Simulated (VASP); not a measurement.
Input of a VASP 6.6.1 run:

INCAR

```
PREC = Accurate ; ENCUT = 600
EDIFF = 1E-6 ; ISMEAR = -1
SIGMA = 0.02 ; LREAL = F
LASPH = T ; NELM = 120
ALGO = Normal ; ISIF = 2
LWAVE = F ; LCHARG = F
GGA = PE ; NBANDS = 16
GGA_COMPAT = F
```

File KPOINTS:

```
Automatic mesh
0
Gamma
  12 12 4
```

POSCAR

```
MgSe
1.0
    4.0935888152      0.0000000000      0.0000000000
   -2.0467944076      3.5451519066      0.0000000000
    0.0000000000      0.0000000000      6.9931575945
Mg Se
2 2
Direct
    0.3333333333      0.6666666667      0.0039057845
    0.6666666667      0.3333333333      0.5039057845
    0.3333333333      0.6666666667      0.3710942155
    0.6666666667      0.3333333333      0.8710942155
```

Potentials or basis: VASP PAW PBE potentials, release 64 (Mg, Se).

Launch:

```sh
$ cat potpaw_PBE.64/Mg/POTCAR potpaw_PBE.64/Se/POTCAR > POTCAR
$ mpirun -np 1 vasp_std > vasp.out
```

Question: Estimate the largest force.

Answer: 0.012 eV/Å.

Question: What does it give for the pressure?

Answer: 3.0 GPa.

Question: What does it give for the band gap on the k mesh?

Answer: 2.69 eV.

Stress tensor (GPa, compression positive):
```
3.83 0.00 0.00
0.00 3.83 0.00
0.00 0.00 1.22
```

Caveat: the cell differs from its parent crystal (epitaxial xy strain -3.1%). A k mesh can miss the band edges.

The PBE single point behind this (4 atoms in its input) took 38 s of wall time on one MPI rank of Intel Xeon 6975P-C (Granite Rapids). The host was shared, so the time is rough.
